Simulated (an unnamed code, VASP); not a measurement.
**BeCdS4: VASP beside the unnamed code**

File INCAR:

```
SYSTEM = BeCdS4
PREC     = Accurate       ! precision mode
ENCUT    = 630            ! plane-wave cutoff, eV
EDIFF    = 1E-6           ! SCF threshold, eV
ISMEAR   = 0              ! smearing method
SIGMA    = 0.1            ! smearing width, eV
LREAL    = .FALSE.        ! projectors in reciprocal space
LASPH    = .TRUE.         ! aspherical terms in the spheres
NELM     = 120            ! most SCF steps
ALGO     = Normal         ! electronic algorithm
ISIF     = 2              ! what is computed and relaxed
LWAVE    = .FALSE.        ! write WAVECAR
LCHARG   = .FALSE.        ! write CHGCAR
GGA      = PE             ! functional
NBANDS   = 58             ! bands
GGA_COMPAT= .FALSE.
```

File KPOINTS:

```
Automatic mesh
0
G
  4 2 2
  0 0 0
```

File POSCAR:

```
BeCdS4
1.0
    5.6668167984      0.0000000000      0.0277470874
    0.0000000000      6.3403086302      0.0000000000
   -0.1115522114      0.0000000000      6.3511199187
Be Cd S
2 2 8
Direct
    0.4606907478      0.5566061857      0.3128848065
    0.5393092522      0.0566061857      0.6871151935
    0.9968505552      0.9911927940      0.2548629463
    0.0031494448      0.4911927940      0.7451370537
    0.4222668117      0.5983455697      0.6391765595
    0.5856276846      0.3593079483      0.8209390952
    0.1347880579      0.4202131702      0.1663653759
    0.8664555937      0.5740113480      0.3383644679
    0.8652119421      0.9202131702      0.8336346241
    0.1335444063      0.0740113480      0.6616355321
    0.5777331883      0.0983455697      0.3608234405
    0.4143723154      0.8593079483      0.1790609048
```

Input for the unnamed code:

```yaml
crystal:
  lattice:
    - [5.6668167984, 0.0, 0.0277470874]
    - [0.0, 6.3403086302, 0.0]
    - [-0.1115522114, 0.0, 6.3511199187]
  atoms:
    - { symbol: Be, position: [0.4606907478, 0.5566061857, 0.3128848065] }
    - { symbol: Be, position: [0.5393092522, 0.0566061857, 0.6871151935] }
    - { symbol: Cd, position: [0.9968505552, 0.991192794, 0.2548629463] }
    - { symbol: Cd, position: [0.0031494448, 0.491192794, 0.7451370537] }
    - { symbol: S, position: [0.4222668117, 0.5983455697, 0.6391765595] }
    - { symbol: S, position: [0.5856276846, 0.3593079483, 0.8209390952] }
    - { symbol: S, position: [0.1347880579, 0.4202131702, 0.1663653759] }
    - { symbol: S, position: [0.8664555937, 0.574011348, 0.3383644679] }
    - { symbol: S, position: [0.8652119421, 0.9202131702, 0.8336346241] }
    - { symbol: S, position: [0.1335444063, 0.074011348, 0.6616355321] }
    - { symbol: S, position: [0.5777331883, 0.0983455697, 0.3608234405] }
    - { symbol: S, position: [0.4143723154, 0.8593079483, 0.1790609048] }
basis:
  ecutwfc: 420
kpoints:
  mp_grid: { grid: [4, 2, 2] }
hamiltonian:
  xc: pbe
scf:
  occupations: { method: gaussian, width: 0.1 }
  lower_state_search: "off"
output:
  forces: true
  stress: true
  eigenvalues: true
```

Alike in both runs: task single point; functional PBE; k mesh 4 × 2 × 2; occupations gaussian, width 0.1 eV; no spin polarisation.

```csv
,VASP,unnamed code
version,VASP 6.6.1,unnamed code
potentials or method,"VASP PAW PBE potentials, release 64 (Be, Cd_sv_GW, S)","scalar-relativistic, plane waves, PAW"
plane-wave cutoff (eV),630,420
valence electrons in the cell,92,92
```

```csv
,VASP,unnamed code,unnamed code less VASP
gap on the k mesh at the Fermi level (eV),1.75,1.73,-0.025
least direct gap on the mesh (eV),1.78,1.76,-0.026
pressure (GPa),-0.2,0.0,+0.23
"traceless stress, the component that is largest in VASP (GPa)",-0.12,-0.08,+0.035
rms of the force components (eV/Å),0.052,0.013,-0.0388
```

Atom by atom the forces differ by 0.046 eV/Å (rms over components).

The k mesh is coarse, so the values compare programs but aren't converged.

Time and hardware:

- unnamed code: 10 s of wall time on 1 thread of an Arm Neoverse V2, started by `dft run input.yaml --threads 1 --pin off --max-ram 2560MiB --backend cpu --events-out ev --progress --plain --runs-dir out`.

Each time is that of a single run on a shared host, so it is rough. A run may also have computed things that aren't shown. The unnamed code was a development build. These times show the scale of the cost.
